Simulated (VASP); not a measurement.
Wanted: the native input for a VASP 6.6.1 run.

- Task: single point
- Functional: PBE
- Potentials or basis: VASP PAW PBE potentials, release 64 (In_d, Sb)
- Cutoff: 520 eV
- k mesh: 9 × 8 × 15
- Occupations: fermi-dirac, width 0.05 eV
- Spin: no spin polarisation
- Dipole correction: no
- Further INCAR settings: ALGO = Normal; EDIFF = 1e-06; NBANDS = 26

The structure of InSb lies in POSCAR:

```
InSb
1.0
    5.2845992329      0.0000000000      0.0000000000
    0.0000000000      5.6348013474      0.0000000000
    0.0000000000      0.0000000000      3.0216030335
In Sb
2 2
Direct
    0.0000000000      0.0000000000      0.1529687767
    0.5000000000      0.5000000000     -0.1529687767
    0.5000000000      0.0000000000      0.6999684427
    0.0000000000      0.5000000000      0.3000315573
```

The input as run:

INCAR

```
SYSTEM = InSb
  ALGO = Normal
  EDIFF = 1E-6
  ENCUT = 520
  GGA = PE
  ISIF = 2
  ISMEAR = -1
  LASPH = .True.
  LCHARG = .False.
  LREAL = .False.
  LWAVE = .False.
  NBANDS = 26
  NELM = 80
  PREC = Accurate
  SIGMA = 0.05
```

KPOINTS

```
k-points
0
Gamma
  9 8 15
  0 0 0
```

Potentials or basis: VASP PAW PBE potentials, release 64 (In_d, Sb).

Run with:

```console
$ cat potpaw_PBE.64/In_d/POTCAR potpaw_PBE.64/Sb/POTCAR > POTCAR
$ mpirun -np 1 vasp_std > vasp.out
```

Results of the run:

```yaml
Pressure: 18.2 GPa
Largest_force: 0.008 eV/Å
Band_gap_on_the_k_mesh: zero (bands 18 and 19 overlap by 3.74 eV)
```

Caveat: the cell stands under pressure; spin-orbit coupling is left out, which moves the levels of the heavy elements.

It took 110 s on 1 thread of Intel(R) Xeon(R) 6975P-C (Granite Rapids) (shared host), peak memory 0.5 GiB.
